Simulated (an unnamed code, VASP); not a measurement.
# Rb in VASP and in the unnamed code

Contents of INCAR:

```
SYSTEM = Rb
  PREC = Accurate
  ENCUT = 520
  EDIFF = 1E-7
  ISMEAR = 0
  SIGMA = 0.1
  LREAL = .FALSE.
  LASPH = .TRUE.
  NELM = 80
  ALGO = Normal
  ISIF = 2
  LWAVE = .FALSE.
  LCHARG = .FALSE.
  GGA = PS
  NBANDS = 10
```

Contents of KPOINTS:

```
regular mesh
0
G
  10 10 10
  0 0 0
```

Contents of POSCAR:

```
Rb
1.0
   -2.7741899836      2.7741899836      2.7741899836
    2.7741899836     -2.7741899836      2.7741899836
    2.7741899836      2.7741899836     -2.7741899836
Rb
1
Direct
    0.0000000000      0.0000000000      0.0000000000
```

Input for the unnamed code:

```yaml
crystal:
  lattice:
    - [-2.7741899836, 2.7741899836, 2.7741899836]
    - [2.7741899836, -2.7741899836, 2.7741899836]
    - [2.7741899836, 2.7741899836, -2.7741899836]
  atoms:
    - { symbol: Rb, position: [0.0, 0.0, 0.0] }
basis:
  ecutwfc: 420
kpoints:
  mp_grid: { grid: [10, 10, 10] }
hamiltonian:
  xc: pbesol
scf:
  occupations: { method: gaussian, width: 0.1 }
output:
  forces: true
  stress: true
  eigenvalues: true
```

Alike in both runs: task single point; functional PBEsol; k mesh 10 × 10 × 10; occupations gaussian, width 0.1 eV; no spin polarisation.

|  | VASP | unnamed code |
| --- | --- | --- |
| version | VASP 6.6.1 | unnamed code |
| potentials or method | VASP PAW PBE potentials, release 64 (Rb_sv) | scalar-relativistic, plane waves, PAW |
| plane-wave cutoff (eV) | 520 | 420 |
| valence electrons in the cell | 9 | 9 |

|  | VASP | unnamed code | unnamed code less VASP |
| --- | --- | --- | --- |
| gap on the k mesh at the Fermi level (eV) | none | none | - |
| pressure (GPa) | 0.0 | 0.0 | 0.00 |

VASP's potentials were made for PBE, not for PBEsol. A gap of «none» marks a metal or a gap that the smearing closes. With one functional, cell and mesh, what is left measures potentials, basis and numerics.

Run times:

|  | VASP | unnamed code |
| --- | --- | --- |
| wall time | not given | 2 s |
| run on | 1 core | 1 thread |
| processor | Intel Xeon Platinum 8488C (Sapphire Rapids) | Arm Neoverse V2 |
| launch command | `mpirun -np 1 vasp_std > vasp.out` | `dft run input.yaml --threads 1 --pin off --max-ram 2560MiB --backend cpu --events-out ev --progress --plain --runs-dir out` |

Each run was timed once on a host shared with other jobs, which can slow it. A run may also have computed things that aren't shown. The unnamed code was a development build.
